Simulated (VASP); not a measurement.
# CO in VASP: single point with PBE

Aim: the single point of CO with PBE.

Program: VASP 6.6.1. These are calculated values, not measurements. Logs are shortened: lines on timing, memory, paths and dates and some standing lists are left out, and cuts for length are marked.

## Step 1: The cell of the first run

The cell holds a molecule in a box, 2 atoms: a = 11.466 Å, b = 11.966 Å, c = 12.466 Å, α = 90.00°, β = 90.00°, γ = 90.00°.

## Step 2: Single point, PBE

File INCAR:

```
PREC = Accurate
ENCUT = 520
EDIFF = 1E-6
ISMEAR = 0
SIGMA = 0.005
LREAL = False
LASPH = True
NELM = 120
ALGO = Normal
ISIF = 2
LWAVE = False
LCHARG = False
GGA = PE
NBANDS = 12
GGA_COMPAT = False
NELMDL = -8
```

File KPOINTS:

```
Automatic mesh
0
Gamma
  1 1 1
```

File POSCAR:

```
CO
1.0
   11.4664208122      0.0000000000      0.0000000000
    0.0000000000     11.9664208122      0.0000000000
    0.0000000000      0.0000000000     12.4664208122
C O
1 1
Direct
    0.5281172400      0.5179274500      0.4610066600
    0.4823610400      0.4961144700      0.5389968500
```

Potentials or basis: VASP PAW PBE potentials, release 64 (C, O).

Launch:

```
cat potpaw_PBE.64/C/POTCAR potpaw_PBE.64/O/POTCAR > POTCAR
mpirun -np 1 vasp_gam > vasp.out
```

OUTCAR:

```text
PREC = Accurate
   ENCUT = 520
   EDIFF = 1E-6
   ISMEAR = 0
   LREAL = False
   LASPH = True
   NELM = 120
   ISIF = 2
   GGA = PE
   NELMDL = -8

 ion  position               nearest neighbor table
   1  0.528  0.518  0.461-   2 1.14
   2  0.482  0.496  0.539-   1 1.14

  LATTYP: Found a simple orthorhombic cell.
 ALAT       =    11.4664208122
 B/A-ratio  =     1.0436055861
 C/A-ratio  =     1.0872111722

  Lattice vectors:

 A1 = (  11.4664208122,   0.0000000000,   0.0000000000)
 A2 = (   0.0000000000,  11.9664208122,   0.0000000000)
 A3 = (   0.0000000000,   0.0000000000,  12.4664208122)

Analysis of symmetry for initial positions (statically):
=====================================================================
 Subroutine PRICEL returns:
 Original cell was already a primitive cell.

 Routine SETGRP: Setting up the symmetry group for a
 simple orthorhombic supercell.

 Subroutine GETGRP returns: Found  1 space group operations
 (whereof  1 operations were pure point group operations)
 out of a pool of  8 trial point group operations.

The static configuration has the point symmetry C_1 .

Analysis of symmetry for dynamics (positions and initial velocities):
=====================================================================
 Subroutine PRICEL returns:
 Original cell was already a primitive cell.

 Routine SETGRP: Setting up the symmetry group for a
 simple orthorhombic supercell.

 Subroutine GETGRP returns: Found  1 space group operations
 (whereof  1 operations were pure point group operations)
 out of a pool of  8 trial point group operations.

The dynamic configuration has the point symmetry C_1 .

 Subroutine INISYM returns: Found  1 space group operations
 (whereof  1 operations are pure point group operations),
 and found     1 'primitive' translations

----------------------------------------------------------------------------------------

                                     Primitive cell

  volume of cell :    1710.5427

  direct lattice vectors                    reciprocal lattice vectors
    11.466420812  0.000000000  0.000000000     0.087211172  0.000000000  0.000000000
     0.000000000 11.966420812  0.000000000     0.000000000  0.083567176  0.000000000
     0.000000000  0.000000000 12.466420812     0.000000000  0.000000000  0.080215486

  length of vectors
    11.466420812 11.966420812 12.466420812     0.087211172  0.083567176  0.080215486

[... 55 lines left out ...]
   NELM   =    120;   NELMIN=  2; NELMDL= -8     # of ELM steps
   EDIFF  = 0.1E-05   stopping-criterion for ELM
   LREAL  =      F    real-space projection
   EDIFFG = 0.1E-04   stopping-criterion for IOM
   NSW    =      0    number of steps for IOM
   IBRION =     -1    ionic relax: 0-MD 1-quasi-New 2-CG
   NFREE  =      0    steps in history (QN), initial steepest desc. (CG)
   ISIF   =      2    stress and relaxation
   ISYM   =      2    0-nonsym 1-usesym 2-fastsym
   POTIM  = 0.5000    time-step for ionic-motion
   TEBEG  =    0.0;   TEEND  =   0.0 temperature during run
   PSTRESS=    0.0 pullay stress
   NELECT =      10.0000    total number of electrons
   NUPDOWN=      -1.0000    fix difference up-down
   EMIN   =  10.00;   EMAX   =-10.00  energy-range for DOS
   EFERMI =   0.00;   METHOD = LEGACY
   ISMEAR =     0;   SIGMA  =   0.01  broadening in eV -4-tet -1-fermi 0-gaus
   EFERMI_NEDOS =   21; number of points for ismear=-14 and -15
   IALGO  =     38    algorithm
   IMIX   =      4    mixing-type and parameters
     AMIX     =   0.40;   BMIX     =  1.00
     AMIX_MAG =   1.60;   BMIX_MAG =  1.00
  volume/ion in A,a.u.               =     855.27      5771.66
  Fermi-wavevector in a.u.,A,eV,Ry     =   0.294915  0.557309  1.183365  0.086975
  Thomas-Fermi vector in A             =   1.157983
   LORBIT       =      0    0 simple, 1 ext, 2 COOP (PROOUT), +10 PAW based schemes
   GGA     = PE    functional components
   LHFCALC =     F    Hartree Fock is set to
   AEXX    =    0.0000 exact exchange contribution
   IVDW    =     0    specifies the selected vdW correction
   LEPSILON=     F    determine dielectric tensor
   LRPA    =     F    only Hartree local field effects (RPA)
 non-spin polarized calculation
 Gauss-broadening in eV      SIGMA  =   0.01
  energy-cutoff  :      520.00
  volume of cell :     1710.54
 maximum number of plane-waves:     23045
 NGX is ok and might be reduce to    90

 number of electron      10.0000001 magnetization

 Free energy of the ion-electron system (eV)
  ---------------------------------------------------
  ext. energy  EPLUGINS =         0.00000000
  ---------------------------------------------------
  free energy    TOTEN  =       -14.78804079 eV

  energy without entropy =      -14.78804079  energy(sigma->0) =      -14.78804079

 E-fermi :  -8.9292     XC(G=0):  -0.3862

 val. band max:       -8.9718425152   @ k =   0.0000   0.0000   0.0000
 cond. band min:      -2.0008448392   @ k =   0.0000   0.0000   0.0000
 fundamental gap:      6.9709976760
 Fermi energy:        -8.9292492745

 k-point     1 :       0.0000    0.0000    0.0000
  band No.  band energies     occupation
      1     -29.2987      2.00000
      2     -13.9729      2.00000
      3     -11.7344      2.00000
      4     -11.7343      2.00000
      5      -8.9718      2.00000
      6      -2.0008      0.00000
      7      -2.0008      0.00000
      8      -0.1708      0.00000
      9       0.6816      0.00000
     10       0.8140      0.00000
     11       0.8381      0.00000
     12       0.9156      0.00000

------------------------ aborting loop because EDIFF is reached ----------------------------------------

  FORCE on cell =-STRESS in cart. coord.  units (eV):
  Direction    XX          YY          ZZ          XY          YZ          ZX
  --------------------------------------------------------------------------------------
  -------------------------------------------------------------------------------------
  Total        0.1873085      0.0183409      0.7353657      0.1120461     -0.2074436     -0.4169134
  in kB        0.1754422      0.0171790      0.6887792      0.1049479     -0.1943017     -0.3905013
  external PRESSURE =       0.2938001 kB  Pullay stress =       0.0000000 kB

 VOLUME and BASIS-vectors are now :
 -----------------------------------------------------------------------------
  energy-cutoff  :      520.00
  volume of cell :     1710.54
      direct lattice vectors                 reciprocal lattice vectors
    11.466420812  0.000000000  0.000000000     0.087211172  0.000000000  0.000000000
     0.000000000 11.966420812  0.000000000     0.000000000  0.083567176  0.000000000
     0.000000000  0.000000000 12.466420812     0.000000000  0.000000000  0.080215486

 POSITION                                       TOTAL-FORCE (eV/Angst)
 -----------------------------------------------------------------------------------
      6.05561      6.19774      5.74710         0.434764      0.216136     -0.806020
      5.53095      5.93671      6.71936        -0.434764     -0.216136      0.806020
 -----------------------------------------------------------------------------------
    total drift:                                0.000567      0.000607      0.000227

  FREE ENERGIE OF THE ION-ELECTRON SYSTEM (eV)
  ---------------------------------------------------
  free  energy   TOTEN  =       -14.7880407908 eV

  energy  without entropy=      -14.7880407908  energy(sigma->0) =      -14.78804079
```

OSZICAR:

```text
N       E                     dE             d eps       ncg     rms          rms(c)
DAV:   1     0.103286263618E+03    0.10329E+03   -0.21010E+03    32   0.415E+02
DAV:   2     0.158935412649E+02   -0.87393E+02   -0.86697E+02    40   0.645E+01
DAV:   3    -0.133274055318E+02   -0.29221E+02   -0.29203E+02    32   0.668E+01
[... 16 lines left out ...]
DAV:  20    -0.147880250060E+02   -0.35568E-04   -0.15505E-06    32   0.488E-03    0.135E-03
DAV:  21    -0.147880347957E+02   -0.97897E-05   -0.25245E-07    28   0.243E-03    0.265E-04
DAV:  22    -0.147880385324E+02   -0.37367E-05   -0.51527E-08    32   0.989E-04    0.279E-04
DAV:  23    -0.147880402266E+02   -0.16943E-05   -0.20699E-08    32   0.570E-04    0.962E-05
DAV:  24    -0.147880407908E+02   -0.56414E-06   -0.43445E-09    24   0.385E-04
   1 F= -.14788041E+02 E0= -.14788041E+02  d E =-.860574E-34
```

stdout:

```text
POSCAR found type information on POSCAR C O
 POSCAR found :  2 types and       2 ions
 scaLAPACK will be used
 LDA part: xc-table for (Slater+PW92), standard interpolation
 POSCAR, INCAR and KPOINTS ok, starting setup
 FFT: planning ... GRIDC
 FFT: planning ... GRID_SOFT
 FFT: planning ... GRID
 WAVECAR not read
 entering main loop
```

Run time: 1.9 min. Hardware: 1 thread of Intel Xeon (Emerald Rapids), shared host; peak memory 1.3 GiB.

What came out:

* Free energy: -14.7880 eV
* Largest force: 0.941 eV/Å
* Gap between the frontier levels: 6.97 eV

Forces in eV/Å, atoms in the order of the input:
```
C    0.435  0.216 -0.806
O   -0.435 -0.216  0.806
```

Levels at points of the mesh, in eV from the valence-band top:
```tsv
k point	band 2	band 3	band 4	band 5	band 6	band 7	band 8	band 9
(0.00, 0.00, 0.00)	-5.00	-2.76	-2.76	0.00	6.97	6.97	8.80	9.65
```
